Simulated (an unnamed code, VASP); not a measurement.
## One calculation of C, two programs

```
C
1.0
     0.00000    2.45591    3.41149
     1.23772    0.00000    3.41149
     1.23772    2.45591    0.00000
C
2
Direct
  0.16670 0.83330 0.16670
  0.83330 0.16670 0.83330
```

Change from the starting cell: volume 10.370 Å^3 an atom, stretch along b over the lengths across it, relative to the relaxed cell 1.1462.

Alike in both runs: task single point; functional PBE; dispersion D3(BJ); k mesh 18 × 18 × 18; occupations gaussian, width 0.03 eV; no spin polarisation.

|  | VASP | unnamed code |
| --- | --- | --- |
| version | VASP 6.6.1 | unnamed code |
| potentials or method | VASP PAW PBE potentials, release 64 (C) | scalar-relativistic, plane waves, PAW |
| plane-wave cutoff (eV) | 520 | 520 |
| valence electrons in the cell | 8 | 8 |

|  | VASP | unnamed code | unnamed code less VASP |
| --- | --- | --- | --- |
| gap on the k mesh at the Fermi level (eV) | 0.33 | 0.33 | -0.002 |
| least direct gap on the mesh (eV) | 0.57 | 0.57 | +0.001 |
| rms of the force components (eV/Å) | 0.518 | 0.536 | +0.0184 |

Atom by atom the forces differ by 0.018 eV/Å (rms over components).

Run times:

|  | VASP | unnamed code |
| --- | --- | --- |
| wall time | not given | 4.9 s |
| run on | 1 core | 1 thread |
| processor | Intel Xeon Platinum 8488C (Sapphire Rapids) | AMD EPYC 9R45 (Zen 5) |
| launch command | `mpirun -np 1 vasp_std > vasp.out` | `dft run input.yaml --threads 1 --pin off --max-ram 2048MiB --backend cpu --events-out ev --progress --plain --runs-dir out` |

Each time is that of a single run on a host shared with other jobs, which can slow it. A run may also have computed things that aren't shown. The unnamed code was a development build. These times show the scale of the cost.
